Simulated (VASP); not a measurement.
Input of a VASP 6.6.1 run:

File INCAR:

```
PREC     = Accurate       # precision mode
ENCUT    = 520            # plane-wave cutoff, eV
EDIFF    = 1E-7           # SCF threshold, eV
ISMEAR   = -1             # smearing method
SIGMA    = 0.05           # smearing width, eV
LREAL    = Auto         
LASPH    = T              # aspherical terms in the spheres
NELM     = 150            # most SCF steps
ALGO     = Normal         # electronic algorithm
ISIF     = 2              # what is computed and relaxed
LWAVE    = F              # write WAVECAR
LCHARG   = T              # write CHGCAR
ISPIN    = 2              # spin polarisation
MAGMOM   = 0 0 0 0 0 0 0 0 0.06 0 0 0 0 0 0 0 0.22 0 0.22 0.22 0 # initial moments
LORBIT   = 11             # projections on sites
LMAXMIX  = 4              # l up to which the mixer works
GGA      = PS             # functional
LELF     = T              # ELF
LVHAR    = T            
NBANDS   = 60             # bands
```

Contents of KPOINTS:

```
Automatic mesh
0
Gamma
  2 2 1
```

Contents of POSCAR:

```
CuSi16H4
1.0
    7.6791800000      0.0000000000      0.0000000000
    3.8395900000      6.6503650000      0.0000000000
    0.0000000000      0.0000000000     17.4187650000
H Si Cu
4 16 1
Direct
    0.1666666792      0.1666666416      0.0574093514
    0.6666666792      0.1666666416      0.0574093514
    0.1666666416      0.6666667168      0.0574093514
    0.6666666416      0.6666667168      0.0574093514
    0.1666666792      0.1666666416      0.1435233784
    0.6666666792      0.1666666416      0.1435233784
    0.1666666416      0.6666667168      0.1435233784
    0.6666666416      0.6666667168      0.1435233784
   -0.1653576055      0.3310397249      0.1877326550
    0.3334997320      0.3341194055      0.1887452411
   -0.1658077160      0.8342477443      0.1867319526
    0.3317471531      0.8343101469      0.1847705621
   -0.1834104664      0.3510135158      0.3250542160
    0.3423409500      0.3472795854      0.3248978329
   -0.1734420481      0.8379255875      0.3232653980
    0.3454293073      0.8330801392      0.3187402781
    0.0024374284      0.0067321117      0.3397196644
    0.4937116582      0.0139447985      0.3665649660
    0.0041868635      0.5014736785      0.3574756879
    0.4948226928      0.5215232547      0.3815922656
    0.4828496963      0.8773166586      0.4743378764
```

Potentials or basis: VASP PAW PBE potentials, release 64 (H, Si, Cu).

Command:

```console
$ cat potpaw_PBE.64/H/POTCAR potpaw_PBE.64/Si/POTCAR potpaw_PBE.64/Cu/POTCAR > POTCAR
$ mpirun -np 1 vasp_std > vasp.out
```

What does it give for the largest force?

0.575 eV/Å.

Estimate the net moment.

0.84 μB per cell.

Predict the site moments.

H +0.00, +0.01, -0.00 (each value once); Si -0.00, +0.02, +0.01, +0.00, +0.20 (each value once); Cu +0.00 μB.

Forces on the atoms (eV/Å):
```
H    0.008  0.099 -0.153
H    0.019  0.007 -0.144
H   -0.062 -0.016 -0.144
H    0.066 -0.049 -0.156
Si   0.128  0.086  0.195
Si  -0.093  0.094  0.188
Si   0.005 -0.140  0.110
Si  -0.006 -0.049  0.212
Si   0.011 -0.017  0.020
Si  -0.001  0.005  0.042
Si   0.004 -0.003  0.007
Si  -0.007  0.006 -0.018
Si  -0.091  0.122  0.057
Si   0.127  0.104  0.019
Si  -0.058  0.018  0.013
Si   0.069 -0.019 -0.003
Si   0.021  0.054 -0.430
Si  -0.006  0.103  0.016
Si   0.028 -0.008 -0.067
Si   0.025  0.107  0.441
Cu  -0.187 -0.503 -0.206
```

Caveat: the k points lie up to 0.47 Å⁻¹ apart; a moment this small can come from the mesh or the smearing; there is no dipole correction, which matters where the two faces differ; the PAW data sets were made with another functional, which shifts forces and pressure a little.

Cost: the PBEsol single point behind this (21 atoms in its input) took 23 min of wall time on one MPI rank of Intel Xeon Platinum 8488C (Sapphire Rapids). The host was shared with other jobs, which can slow a run.
